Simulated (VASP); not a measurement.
A run of VASP 6.6.1 is set up as follows.

The input POSCAR:

```
BaGaSiBH
1.0
    4.6670040000     -0.0091000000     -0.0105340000
   -2.3413830000      3.8362440000      0.0288920000
   -0.0129070000      0.0334230000      5.6231580000
Ba H Si Ga B
1 1 1 1 1
Direct
    0.9883820000      0.9870050000      0.0123440000
    0.6614310000      0.3341990000      0.8722750000
    0.3416330000      0.6693150000      0.4541320000
    0.6685870000      0.3375810000      0.5453900000
    0.9618830000      0.1602590000      0.5054030000
```

INCAR.step1

```
SYSTEM = BaGaSiBH
  PREC = Accurate
  ENCUT = 460
  ISMEAR = -1
  SIGMA = 0.0228
  LREAL = .False.
  LASPH = .True.
  NELM = 120
  NBANDS = 24
  GGA = PE
  ALGO = Normal
  EDIFF = 1E-5
  LWAVE = .True.
  LCHARG = .False.
  GGA_COMPAT = .False.
```

File INCAR.step2:

```
SYSTEM = BaGaSiBH
  PREC = Accurate
  ENCUT = 460
  EDIFF = 1E-6
  ISMEAR = -1
  SIGMA = 0.0228
  LREAL = .False.
  LASPH = .True.
  NELM = 120
  ALGO = Normal
  ISIF = 2
  LWAVE = .False.
  LCHARG = .False.
  METAGGA = R2SCAN
  LMIXTAU = .True.
  NBANDS = 24
  ISTART = 1
  GGA_COMPAT = .False.
```

KPOINTS

```
Automatic mesh
0
Gamma
  5 5 3
  0 0.5 0.5
```

Potentials or basis: VASP PAW PBE potentials, release 64 (Ba_sv, H, Si, Ga_d, B).

Run with:

```sh
$ cat potpaw_PBE.64/Ba_sv/POTCAR potpaw_PBE.64/H/POTCAR potpaw_PBE.64/Si/POTCAR potpaw_PBE.64/Ga_d/POTCAR potpaw_PBE.64/B/POTCAR > POTCAR
$ cp INCAR.step1 INCAR
$ mpirun -np 1 vasp_std > vasp.out
$ cp INCAR.step2 INCAR
$ mpirun -np 1 vasp_std > vasp.out
```

Task: Estimate the largest force.

Result: 2.839 eV/Å.

Task: Predict the band gap on the k mesh.

Result: Zero (an odd number of electrons rules out a gap without spin polarisation).

Task: What does it give for the pressure?

Result: 0.1 GPa.

Forces on the atoms (eV/Å):
```
Ba   0.197  0.110 -0.280
H   -0.303  0.003 -0.018
Si   0.992 -0.504 -0.121
Ga  -2.555  0.862  0.888
B    1.669 -0.471 -0.469
```

Caveat: the k points lie up to 0.37 Å⁻¹ apart, too coarse for converged energies and pressures of a metal; the PAW data sets were made with another functional, which shifts forces and pressure a little; spin-orbit coupling is left out, which moves the levels of the heavy elements.

The r2SCAN single point behind this (5 atoms in its input) took 4.5 min of wall time on one MPI rank of Intel Xeon Platinum 8375C (Ice Lake). The host was shared with other jobs, which can slow a run.
